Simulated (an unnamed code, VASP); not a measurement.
## CoPdC4N4: VASP beside the unnamed code

INCAR

```
  PREC = Accurate
  ENCUT = 600
  EDIFF = 1E-6
  ISMEAR = 0
  SIGMA = 0.1
  LREAL = F
  LASPH = T
  NELM = 200
  ALGO = Normal
  ISIF = 2
  LWAVE = F
  LCHARG = F
  ISPIN = 2
  MAGMOM = 3 0 0 0 0 0 0 0 0 0
  LORBIT = 11
  LMAXMIX = 4
  GGA = PE
  NBANDS = 42
  GGA_COMPAT = F
```

KPOINTS

```
Automatic mesh
0
Gamma
  4 4 4
```

POSCAR

```
CoPdC4N4
1.0
    5.9086026500      0.0000000000      0.0000000000
    0.0000000000      5.9086026500      0.0000000000
    0.0000000000      0.0000000000      5.9086026500
Co Pd C N
1 1 4 4
Direct
    0.0000000000      0.0000000000      0.0000000000
    0.5000000000      0.5000000000      0.5000000000
    0.1873167900      0.1873167900      0.1873167900
    0.1873167900      0.8126832100      0.8126832100
    0.8126832100      0.1873167900      0.8126832100
    0.8126832100      0.8126832100      0.1873167900
    0.3016415900      0.3016415900      0.3016415900
    0.3016415900      0.6983584100      0.6983584100
    0.6983584100      0.3016415900      0.6983584100
    0.6983584100      0.6983584100      0.3016415900
```

Input for the unnamed code:

```yaml
crystal:
  lattice:
    - [5.90860265, 0.0, 0.0]
    - [0.0, 5.90860265, 0.0]
    - [0.0, 0.0, 5.90860265]
  atoms:
    - { symbol: Co, position: [0.0, 0.0, 0.0], spin: 3.0 }
    - { symbol: Pd, position: [0.5, 0.5, 0.5] }
    - { symbol: C, position: [0.18731679, 0.18731679, 0.18731679] }
    - { symbol: C, position: [0.18731679, 0.81268321, 0.81268321] }
    - { symbol: C, position: [0.81268321, 0.18731679, 0.81268321] }
    - { symbol: C, position: [0.81268321, 0.81268321, 0.18731679] }
    - { symbol: "N", position: [0.30164159, 0.30164159, 0.30164159] }
    - { symbol: "N", position: [0.30164159, 0.69835841, 0.69835841] }
    - { symbol: "N", position: [0.69835841, 0.30164159, 0.69835841] }
    - { symbol: "N", position: [0.69835841, 0.69835841, 0.30164159] }
basis:
  ecutwfc: 420
kpoints:
  mp_grid: { grid: [4, 4, 4] }
hamiltonian:
  xc: pbe
scf:
  occupations: { method: gaussian, width: 0.1 }
  lower_state_search: "off"
output:
  forces: true
  stress: true
  eigenvalues: true
  populations: true
magnetization:
  spin_polarized: true
```

Alike in both runs: task single point; functional PBE; k mesh 4 × 4 × 4; occupations gaussian, width 0.1 eV; collinear spin.

|  | VASP | unnamed code |
| --- | --- | --- |
| version | VASP 6.6.1 | unnamed code |
| potentials or method | VASP PAW PBE potentials, release 64 (Co, Pd, C, N) | scalar-relativistic, plane waves, PAW |
| plane-wave cutoff (eV) | 600 | 420 |
| valence electrons in the cell | 55 | 71 |

The unnamed code gave:

| Item | Value |
| --- | --- |
| gap on the k mesh at the Fermi level (eV) | none |
| pressure (GPa) | 1.3 |
| rms of the force components (eV/Å) | 0.268 |
| net moment per atom (μB) | 0.10 |
| size of the moment on the site where the two differ most (μB) | 1.73 |

Problem. What did VASP give for the same quantities?

Solution. gap on the k mesh at the Fermi level (eV): none; pressure (GPa): 1.5; rms of the force components (eV/Å): 0.411; net moment per atom (μB): 0.10; size of the moment on the site where the two differ most (μB): 1.92.

Site moments also hang on the region over which each program counts them. Atom by atom the forces differ by 0.183 eV/Å (rms over components). A gap of «none» marks a metal or a gap that the smearing closes. VASP's potentials hold 55 valence electrons a cell and the unnamed code's 71, so a difference there can come from the potentials and not from the codes.

Noted on VASP's run: the standard files for N, O and F lose accuracy on very short bonds.

How long it took:

- unnamed code: 13 s of wall time on 1 thread of an AMD EPYC 9R45 (Zen 5), started by `dft run input.yaml --threads 1 --pin off --max-ram 2560MiB --backend cpu --events-out ev --progress --plain --runs-dir out`.

Each run was timed once on a host shared with other jobs, which can slow it. A time includes anything else that the run computed. The unnamed code was a development build.
